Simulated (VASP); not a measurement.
# Sc3MoSeS (an interface model) in VASP: single point with PBEsol+D4

Aim: the single point of Sc3MoSeS (an interface model) with PBEsol+D4.

Everything below comes from runs of VASP 6.6.1. Logs are shortened: lines on timing, memory, paths and dates and some standing lists are left out, and cuts for length are marked.

## 1. The cell of the first run

The cell holds layers of an interface, 6 atoms: a = 3.185 Å, b = 3.185 Å, c = 25.163 Å, α = 90.00°, β = 90.00°, γ = 120.00°.

## 2. Single point, PBEsol+D4

INCAR reads:

```
SYSTEM = Sc3MoSeS
PREC = Accurate ; ENCUT = 400
EDIFF = 1E-6 ; ISMEAR = 1
SIGMA = 0.1 ; LREAL = .False.
LASPH = .True. ; NELM = 120
ALGO = Normal ; ISIF = 2
LWAVE = .False. ; LCHARG = .False.
LDIPOL = .True. ; IDIPOL = 3
DIPOL = 0.5 0.5 0.499 ; GGA = PS
IVDW = 13 ; NBANDS = 38
GGA_COMPAT = .False. ; NELMDL = -8
```

KPOINTS reads:

```
regular mesh
0
Gamma
  12 12 1
  0 0 0
```

POSCAR reads:

```
Sc3MoSeS
1.0
    3.1854237781      0.0000000000      0.0000000000
   -1.5927118891      2.7586579137      0.0000000000
    0.0000000000      0.0000000000     25.1626816510
Sc S Mo Se
3 1 1 1
Direct
    0.3333333333      0.6666666667      0.2781897453
    0.6666666667      0.3333333333      0.3777546439
    0.3333333333      0.6666666667      0.4828293297
    0.6666666667      0.3333333333      0.5535812922
    0.3333333333      0.6666666667      0.6181821521
    0.6666666667      0.3333333333      0.6858528719
```

Potentials or basis: VASP PAW PBE potentials, release 64 (Sc_sv, S, Mo_sv, Se).

On the command line:

```
> cat potpaw_PBE.64/Sc_sv/POTCAR potpaw_PBE.64/S/POTCAR potpaw_PBE.64/Mo_sv/POTCAR potpaw_PBE.64/Se/POTCAR > POTCAR
> mpirun -np 1 vasp_std > vasp.out
```

OUTCAR:

```text
SYSTEM = Sc3MoSeS
   PREC = Accurate
   ENCUT = 400
   EDIFF = 1E-6
   ISMEAR = 1
   LREAL = .False.
   LASPH = .True.
   NELM = 120
   ISIF = 2
   GGA = PS
   IVDW = 13
   NELMDL = -8

 ion  position               nearest neighbor table
   1  0.333  0.667  0.278-   2 3.11   2 3.11   2 3.11
   2  0.667  0.333  0.378-   1 3.11   1 3.11   1 3.11   3 3.22   3 3.22   3 3.22
   3  0.333  0.667  0.483-   4 2.56   4 2.56   4 2.56   2 3.22   2 3.22   2 3.22   5 3.41
   4  0.667  0.333  0.554-   5 2.45   5 2.45   5 2.45   3 2.56   3 2.56   3 2.56
   5  0.333  0.667  0.618-   4 2.45   4 2.45   4 2.45   6 2.51   6 2.51   6 2.51   3 3.41
   6  0.667  0.333  0.686-   5 2.51   5 2.51   5 2.51

  LATTYP: Found a hexagonal cell.
 ALAT       =     3.1854237781
 C/A-ratio  =     7.8993199662

  Lattice vectors:

 A1 = (   3.1854237781,   0.0000000000,   0.0000000000)
 A2 = (  -1.5927118891,   2.7586579137,   0.0000000000)
 A3 = (   0.0000000000,   0.0000000000,  25.1626816510)

Analysis of symmetry for initial positions (statically):
=====================================================================
 Subroutine PRICEL returns:
 Original cell was already a primitive cell.

 Routine SETGRP: Setting up the symmetry group for a
 hexagonal supercell.

 Subroutine GETGRP returns: Found  6 space group operations
 (whereof  6 operations were pure point group operations)
 out of a pool of 24 trial point group operations.

The static configuration has the point symmetry C_3v.

Analysis of symmetry for dynamics (positions and initial velocities):
=====================================================================
 Subroutine PRICEL returns:
 Original cell was already a primitive cell.

 Routine SETGRP: Setting up the symmetry group for a
 hexagonal supercell.

 Subroutine GETGRP returns: Found  6 space group operations
 (whereof  6 operations were pure point group operations)
 out of a pool of 24 trial point group operations.

The dynamic configuration has the point symmetry C_3v.

 Subroutine INISYM returns: Found  6 space group operations
 (whereof  6 operations are pure point group operations),
 and found     1 'primitive' translations

----------------------------------------------------------------------------------------

                                     Primitive cell

  volume of cell :     221.1169

  direct lattice vectors                    reciprocal lattice vectors
     3.185423778  0.000000000  0.000000000     0.313929973  0.181247554  0.000000000
    -1.592711889  2.758657914  0.000000000     0.000000000  0.362495109  0.000000000
     0.000000000  0.000000000 25.162681651     0.000000000  0.000000000  0.039741392

  length of vectors
     3.185423778  3.185423778 25.162681651     0.362495109  0.362495109  0.039741392

  position of ions in fractional coordinates (direct lattice)
     0.333333333  0.666666667  0.278189745
     0.666666667  0.333333333  0.377754644
     0.333333333  0.666666667  0.482829330
     0.666666667  0.333333333  0.553581292
     0.333333333  0.666666667  0.618182152
     0.666666667  0.333333333  0.685852872

  ion indices of the primitive-cell ions
   primitive index   ion index
                 1           1
                 2           2
                 3           3
                 4           4
                 5           5
                 6           6

----------------------------------------------------------------------------------------

 KPOINTS: regular mesh

Automatic generation of k-mesh.
 Grid dimensions read from file:
 generate k-points for:   12   12    1

 Generating k-lattice:

  Cartesian coordinates                     Fractional coordinates (reciprocal lattice)
     0.026160831  0.015103963  0.000000000     0.083333333  0.000000000  0.000000000
     0.000000000  0.030207926  0.000000000     0.000000000  0.083333333  0.000000000
     0.000000000  0.000000000  0.039741392     0.000000000  0.000000000  1.000000000

  Length of vectors
     0.030207926  0.030207926  0.039741392

  Shift w.r.t. Gamma in fractional coordinates (k-lattice)
     0.000000000  0.000000000  0.000000000

 Subroutine IBZKPT returns following result:
 ===========================================

 Found     19 irreducible k-points:

 Following reciprocal coordinates:
            Coordinates               Weight
  0.000000  0.000000  0.000000      1.000000
  0.083333  0.000000  0.000000      6.000000
  0.166667  0.000000  0.000000      6.000000
  0.250000  0.000000  0.000000      6.000000
  0.333333  0.000000  0.000000      6.000000
  0.416667  0.000000  0.000000      6.000000
[... 11 lines left out ...]
  0.333333  0.250000  0.000000     12.000000
  0.333333  0.333333  0.000000      2.000000
   k-points           NKPTS =     19   k-points in BZ     NKDIM =     19   number of bands    NBANDS=     38
   number of dos      NEDOS =    301   number of ions     NIONS =      6
   total plane-waves  NPLWV =  96768
   dimension x,y,z NGX =    24 NGY =   24 NGZ =  168
   dimension x,y,z NGXF=    48 NGYF=   48 NGZF=  336
   ions per type =               3   1   1   1
   NGX,Y,Z   is equivalent  to a cutoff of  12.53, 12.53, 11.10 a.u.
   NGXF,Y,Z  is equivalent  to a cutoff of  25.05, 25.05, 22.20 a.u.
 SYSTEM =  Sc3MoSeS
   PREC   = accura    normal or accurate (medium, high low for compatibility)
   ISTART =      0    job   : 0-new  1-cont  2-samecut
   ICHARG =      2    charge: 1-file 2-atom 10-const
   ISPIN  =      1    spin polarized calculation?
   LNONCOLLINEAR =      F non collinear calculations
   LSORBIT =      F    spin-orbit coupling
   LASPH  =      T    aspherical Exc in radial PAW
   ENCUT  =  400.0 eV  29.40 Ry    5.42 a.u.   5.19  5.19 41.03*2*pi/ulx,y,z
   NELM   =    120;   NELMIN=  2; NELMDL= -8     # of ELM steps
   EDIFF  = 0.1E-05   stopping-criterion for ELM
   LREAL  =      F    real-space projection
   EDIFFG = 0.1E-04   stopping-criterion for IOM
   NSW    =      0    number of steps for IOM
   IBRION =     -1    ionic relax: 0-MD 1-quasi-New 2-CG
   NFREE  =      0    steps in history (QN), initial steepest desc. (CG)
   ISIF   =      2    stress and relaxation
   ISYM   =      2    0-nonsym 1-usesym 2-fastsym
   POTIM  = 0.5000    time-step for ionic-motion
   TEBEG  =    0.0;   TEEND  =   0.0 temperature during run
   PSTRESS=    0.0 pullay stress
   NELECT =      59.0000    total number of electrons
   NUPDOWN=      -1.0000    fix difference up-down
   EMIN   =  10.00;   EMAX   =-10.00  energy-range for DOS
   EFERMI =   0.00;   METHOD = LEGACY
   ISMEAR =     1;   SIGMA  =   0.10  broadening in eV -4-tet -1-fermi 0-gaus
   EFERMI_NEDOS =   21; number of points for ismear=-14 and -15
   IALGO  =     38    algorithm
   IMIX   =      4    mixing-type and parameters
     AMIX     =   0.40;   BMIX     =  1.00
     AMIX_MAG =   1.60;   BMIX_MAG =  1.00
  volume/ion in A,a.u.               =      36.85       248.70
  Fermi-wavevector in a.u.,A,eV,Ry     =   1.053946  1.991668 15.113368  1.110801
  Thomas-Fermi vector in A             =   2.189087
   LORBIT       =      0    0 simple, 1 ext, 2 COOP (PROOUT), +10 PAW based schemes
   GGA     = PS    functional components
   LHFCALC =     F    Hartree Fock is set to
   AEXX    =    0.0000 exact exchange contribution
   IVDW    =    13    specifies the selected vdW correction
   LEPSILON=     F    determine dielectric tensor
   LRPA    =     F    only Hartree local field effects (RPA)
 non-spin polarized calculation
 Methfessel and Paxton  Order N= 1 SIGMA  =   0.10
  energy-cutoff  :      400.00
  volume of cell :      221.12
 maximum number of plane-waves:      4051
 NGX is ok and might be reduce to    24
   NGX = 11   NGY = 11   NGZ = 83

 dipolmoment           0.000000      0.000000     -0.028211 electrons x Angstroem

 number of electron      58.9999993 magnetization

 dipolmoment           0.000000      0.000000      0.026276 electrons x Angstroem

 Free energy of the ion-electron system (eV)
  ---------------------------------------------------
  ext. energy  EPLUGINS =         0.00000000
  ---------------------------------------------------
  free energy    TOTEN  =       -42.05346044 eV

  energy without entropy =      -42.04773636  energy(sigma->0) =      -42.05155241

 E-fermi :   1.6913     XC(G=0):  -6.3370

 val. band max:        1.6692809753   @ k =   0.0833   0.0833   0.0000
 cond. band min:       1.6945070376   @ k =   0.2500   0.0833   0.0000
 fundamental gap:      0.0252260623
 Fermi energy:         1.6913133712

 k-point     1 :       0.0000    0.0000    0.0000
  band No.  band energies     occupation
      1     -60.2213      2.00000
      2     -47.6037      2.00000
      3     -47.2772      2.00000
      4     -47.1217      2.00000
      5     -34.5130      2.00000
      6     -34.1657      2.00000
[... 30 lines left out ...]
     37       3.5515     -0.00000
     38       3.6568     -0.00000

 k-point     2 :       0.0833    0.0000    0.0000
  band No.  band energies     occupation
      1     -60.2188      2.00000
      2     -47.5999      2.00000
      3     -47.2732      2.00000
      4     -47.1182      2.00000
      5     -34.5078      2.00000
      6     -34.1911      2.00000
[... 30 lines left out ...]
     37       3.5146     -0.00000
     38       3.5472     -0.00000

 k-point     3 :       0.1667    0.0000    0.0000
  band No.  band energies     occupation
      1     -60.2120      2.00000
      2     -47.5896      2.00000
      3     -47.2621      2.00000
      4     -47.1088      2.00000
      5     -34.4938      2.00000
      6     -34.2601      2.00000
[... 30 lines left out ...]
     37       3.5509     -0.00000
[... 576 lines left out ...]
 k-point    18 :       0.3333    0.2500    0.0000
  band No.  band energies     occupation
      1     -60.1804      2.00000
      2     -47.5420      2.00000
      3     -47.2110      2.00000
      4     -47.0651      2.00000
      5     -34.4714      2.00000
      6     -34.4289      2.00000
[... 30 lines left out ...]
     37       3.6744     -0.00000
     38       4.2912      0.00000

 k-point    19 :       0.3333    0.3333    0.0000
  band No.  band energies     occupation
      1     -60.1791      2.00000
      2     -47.5401      2.00000
      3     -47.2089      2.00000
      4     -47.0634      2.00000
      5     -34.4423      2.00000
      6     -34.4264      2.00000
[... 30 lines left out ...]
     37       3.7745      0.00000
     38       4.4341      0.00000

------------------------ aborting loop because EDIFF is reached ----------------------------------------

 vacuum level on the upper side and lower side of the slab       (xc-potential included)         0.017        -0.493

  DFT-D4 for vdW energy calculation

  Edisp (eV):   -1.17406

  FORCE on cell =-STRESS in cart. coord.  units (eV):
  Direction    XX          YY          ZZ          XY          YZ          ZX
  --------------------------------------------------------------------------------------
  -------------------------------------------------------------------------------------
  Total       1.19701     1.19701     0.03934    -0.00000     0.00000    -0.00000
  in kB       8.67336     8.67336     0.28503    -0.00000     0.00000    -0.00000
  external pressure =        5.88 kB  Pullay stress =        0.00 kB

 VOLUME and BASIS-vectors are now :
 -----------------------------------------------------------------------------
  energy-cutoff  :      400.00
  volume of cell :      221.12
      direct lattice vectors                 reciprocal lattice vectors
     3.185423778  0.000000000  0.000000000     0.313929973  0.181247554  0.000000000
    -1.592711889  2.758657914  0.000000000     0.000000000  0.362495109  0.000000000
     0.000000000  0.000000000 25.162681651     0.000000000  0.000000000  0.039741392

 POSITION                                       TOTAL-FORCE (eV/Angst)
 -----------------------------------------------------------------------------------
     -0.00000      1.83911      7.00000         0.000000     -0.000000     -0.003606
      1.59271      0.91955      9.50532         0.000000     -0.000000     -0.005136
     -0.00000      1.83911     12.14928        -0.000000      0.000000     -0.037292
      1.59271      0.91955     13.92959        -0.000000      0.000000      0.018488
     -0.00000      1.83911     15.55512         0.000000     -0.000000     -0.005671
      1.59271      0.91955     17.25790         0.000000     -0.000000      0.033216
 -----------------------------------------------------------------------------------
    total drift:                                0.000000     -0.000000      0.001438

  FREE ENERGIE OF THE ION-ELECTRON SYSTEM (eV)
  ---------------------------------------------------
  free  energy   TOTEN  =       -43.2275169645 eV

  energy  without entropy=      -43.2217928794  energy(sigma->0) =      -43.22560894

 vacuum level on the upper side and lower side of the slab         5.532         4.993
```

Wall time 6.7 min (1 thread of Intel Xeon 8481C, shared host); peak memory 0.37 GiB.

What came out:

```
Free energy                : -43.2275 eV
Largest force              : 0.037 eV/Å
Band gap on the k mesh     : zero (an odd number of electrons rules out a gap without spin polarisation)
Dispersion energy per atom : -0.196 eV
```

Forces in eV/Å, atoms in the order of the input:
```
Sc   0.000  0.000 -0.004
Sc   0.000  0.000 -0.005
Sc   0.000  0.000 -0.037
S    0.000  0.000  0.018
Mo   0.000  0.000 -0.006
Se   0.000  0.000  0.033
```

Levels at points of the mesh, in eV from the Fermi level:
```
           k point  band 26  band 27  band 28  band 29  band 30  band 31  band 32  band 33  band 34  band 35
(0.00, 0.00, 0.00)    -2.59    -2.43    -0.72     0.01     0.05     0.05     0.82     1.49     1.55     1.55
(0.50, 0.00, 0.00)    -1.45    -1.35    -0.93    -0.50    -0.14     0.61     0.88     1.16     1.30     1.60
```

Caveat: the PAW data sets were made with another functional, which shifts forces and pressure a little.

The gap in the log of VASP goes by the Fermi energy; the results here count the filled bands.